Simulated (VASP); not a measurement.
The system is ZrB.

```
Zr B
1.0
     0.00000    2.45632    2.45632
     2.45632    0.00000    2.45632
     2.45632    2.45632    0.00000
Zr B
1 1
Cartesian
  2.4563 2.4563 2.4563
  0.0000 0.0000 0.0000
```

- Program: VASP 6.6.1
- Task: relaxation of cell and atoms
- Functional: revPBE
- Dispersion: D3(BJ)
- Potentials or basis: VASP PAW PBE potentials, release 64 (Zr_sv, B)
- Cutoff: 500 eV
- k mesh: 8 × 8 × 8
- Occupations: fermi-dirac, width 0.1 eV
- Spin: no spin polarisation

At the start: pressure -6.7 GPa; volume 14.82 Å³/atom.

**Question.** Where does the relaxation end?

**Answer.** Over 3 steps the energy falls by 13.5 meV/atom and the volume is 14.20 Å³/atom (-4.2 %); space group Fm-3m (No. 225, to 0.1 Å) before and after.

Step by step:
```tsv
step	energy change (eV)	largest force (eV/Å)	pressure (GPa)	volume (Å³)
1	0.0000	0.0000	-6.68	29.64
2	0.0084	0.0000	8.89	27.07
3	-0.0269	0.0000	-0.06	28.41
```

Final structure:
```cif
data_structure
_symmetry_space_group_name_H-M 'P 1'
_symmetry_Int_Tables_number 1
_cell_length_a 3.4248
_cell_length_b 3.4248
_cell_length_c 3.4248
_cell_angle_alpha 60.000
_cell_angle_beta 60.000
_cell_angle_gamma 60.000
_cell_volume 28.41
loop_
_atom_site_label
_atom_site_type_symbol
_atom_site_fract_x
_atom_site_fract_y
_atom_site_fract_z
_atom_site_occupancy
Zr1 Zr 0.50000 0.50000 0.50000 1
B1 B 0.00000 0.00000 0.00000 1
```

Caveat: the PAW data sets were made with another functional, which shifts forces and pressure a little; an odd number of electrons without spin polarisation forces a metal; a magnetic or distorted state may lie lower.

Timing: a run of the revPBE+D3(BJ) cell relaxation behind this (2 atoms in its input) needed 30 s (wall time) on one MPI rank of Intel Xeon 8481C. Command: `mpirun -np 1 vasp_std > vasp.out`. The host was shared with other jobs, which can slow a run.
